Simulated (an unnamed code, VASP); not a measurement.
## Te2Mo: VASP beside the unnamed code

File INCAR:

```
ALGO = Normal
EDIFF = 1E-6
ENCUT = 520
GGA = PS
ISIF = 2
ISMEAR = -1
LASPH = T
LCHARG = T
LELF = T
LREAL = F
LVHAR = T
LWAVE = F
NBANDS = 35
NELM = 80
PREC = Accurate
SIGMA = 0.05
```

Contents of KPOINTS:

```
k-points
0
Gamma
  9 9 2
```

File POSCAR:

```
Te2Mo
1.0
    3.4706509280      0.0000000000      0.0000000000
   -1.7353254640      3.0056718713      0.0000000000
    0.0000000000      0.0000000000     13.7847444167
Te Mo
4 2
Direct
    0.6666666667      0.3333333333      0.3790000000
    0.3333333333      0.6666666667      0.8790000000
    0.6666666667      0.3333333333      0.1210000000
    0.3333333333      0.6666666667      0.6210000000
    0.6666666667      0.3333333333      0.7500000000
    0.3333333333      0.6666666667      0.2500000000
```

input.yaml

```yaml
crystal:
  lattice:
    - [3.470650928, 0.0, 0.0]
    - [-1.735325464, 3.0056718713, 0.0]
    - [0.0, 0.0, 13.7847444167]
  atoms:
    - { symbol: Te, position: [0.6666666667, 0.3333333333, 0.379] }
    - { symbol: Te, position: [0.3333333333, 0.6666666667, 0.879] }
    - { symbol: Te, position: [0.6666666667, 0.3333333333, 0.121] }
    - { symbol: Te, position: [0.3333333333, 0.6666666667, 0.621] }
    - { symbol: Mo, position: [0.6666666667, 0.3333333333, 0.75] }
    - { symbol: Mo, position: [0.3333333333, 0.6666666667, 0.25] }
kpoints:
  mp_grid: { grid: [9, 9, 2] }
scf:
  occupations: { method: fermi_dirac, width: 0.05 }
hamiltonian:
  xc: pbesol
  pseudopotentials: { kind: all_electron, lapw: { basis_error: 0.001 } }
output:
  forces: true
  stress: true
  eigenvalues: true
```

Change from the starting cell: volume scaled by 0.96.

Alike in both runs: task single point; functional PBEsol; k mesh 9 × 9 × 2; occupations fermi-dirac, width 0.05 eV; no spin polarisation.

```csv
,VASP,unnamed code
version,VASP 6.6.1,unnamed code
potentials or method,"VASP PAW PBE potentials, release 64 (Te, Mo_sv), cutoff 520 eV","all-electron LAPW, scalar-relativistic"
```

VASP gave:

| Quantity | Value |
| --- | --- |
| gap on the k mesh at the Fermi level (eV) | 0.73 |
| least direct gap on the mesh (eV) | 1.10 |
| pressure (GPa) | 3.5 |
| traceless stress, the component that is largest in VASP (GPa) | 1.25 |
| rms of the force components (eV/Å) | 0.254 |

Estimate the unnamed code's values.

gap on the k mesh at the Fermi level (eV): 0.74; least direct gap on the mesh (eV): 1.10; pressure (GPa): 3.4; traceless stress, the component that is largest in VASP (GPa): 1.17; rms of the force components (eV/Å): 0.237.

VASP's potentials were made for PBE, not for PBEsol. Atom by atom the forces differ by 0.016 eV/Å (rms over components). The unnamed code ran all-electron here, and VASP with PAW potentials.

Spin-orbit coupling is off throughout.

How long it took:

|  | VASP | unnamed code |
| --- | --- | --- |
| wall time | not given | 33 s |
| run on | 1 core | 4 threads |
| processor | Intel Xeon 6975P-C (Granite Rapids) | Arm Neoverse V1 |
| launch command | `mpirun -np 1 vasp_std > vasp.out` | `dft run input.yaml --threads 4 --pin off --max-ram 12288MiB --backend cpu --events-out ev --progress --plain --runs-dir out` |

Each run was timed once on a host shared with other jobs, which can slow it. A time includes anything else that the run computed. The unnamed code was a development build.
